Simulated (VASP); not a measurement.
Wanted: the native input for a VASP 6.6.1 run.

* Task: single point
* Functional: PBEsol
* Potentials or basis: VASP PAW PBE potentials, release 64 (Ta_pv, N, O)
* Cutoff: 520 eV
* k mesh: 4 × 4 × 3
* Occupations: fermi-dirac, width 0.5 eV
* Spin: no spin polarisation
* Dipole correction: no
* Further INCAR settings: ALGO = Normal; EDIFF = 1e-06; NBANDS = 63

The structure of Ta6N6O (a cell with a defect) lies in POSCAR:

```
Ta6N6O
1.0
    5.1873400900     -0.0000000300      0.0000000000
   -2.5936700200      4.4923683100      0.0000000000
    0.0000000000      0.0000000000      5.8095354000
Ta N O
6 6 1
Direct
   -0.0046614141     -0.0047867848     -0.0114269034
    0.3412522802      0.6809446152      0.2486117909
    0.6810682322      0.3411276446      0.2486119630
   -0.0046608874     -0.0047861170      0.5086528950
    0.3330245492      0.6621854676      0.7486135638
    0.6623093183      0.3329003583      0.7486140802
    0.3967394537     -0.0073126213     -0.0084841552
    0.6115871771      0.6114627806     -0.0051205472
   -0.0071881478      0.3966150762     -0.0084839831
    0.3967401433     -0.0073123987      0.5057096304
    0.6115876740      0.6114630032      0.5023458502
   -0.0071881995      0.3966157440      0.5057101468
    0.2519507451      0.2518266379      0.2486129958
```

The input as run:

INCAR

```
ALGO     = Normal         # electronic algorithm
EDIFF    = 1E-6           # SCF threshold, eV
ENCUT    = 520            # plane-wave cutoff, eV
GGA      = PS             # functional
GGA_COMPAT= False        
ISIF     = 2              # what is computed and relaxed
ISMEAR   = -1             # smearing method
LASPH    = True           # aspherical terms in the spheres
LCHARG   = False          # write CHGCAR
LREAL    = False          # projectors in reciprocal space
LWAVE    = False          # write WAVECAR
NBANDS   = 63             # bands
NELM     = 120            # most SCF steps
PREC     = Accurate       # precision mode
SIGMA    = 0.5            # smearing width, eV
```

KPOINTS

```
k-points
0
Gamma
  4 4 3
```

Potentials or basis: VASP PAW PBE potentials, release 64 (Ta_pv, N, O).

Launch:

```bash
$ cat potpaw_PBE.64/Ta_pv/POTCAR potpaw_PBE.64/N/POTCAR potpaw_PBE.64/O/POTCAR > POTCAR
$ mpirun -np 1 vasp_std > vasp.out
```

Results of the run:

| Item | Value |
| --- | --- |
| Pressure | 14.7 GPa |
| Largest force | 0.066 eV/Å |
| Band gap on the k mesh | 0.30 eV |

Caveat: so wide a smearing shifts energies and pressures; the PAW data sets were made with another functional, which shifts forces and pressure a little; spin-orbit coupling is left out, which moves the levels of the heavy elements.

Wall time 2.3 min on 1 thread of Oxide Virtual Turin-like Processor, with other jobs on the host, peak memory 0.27 GiB.
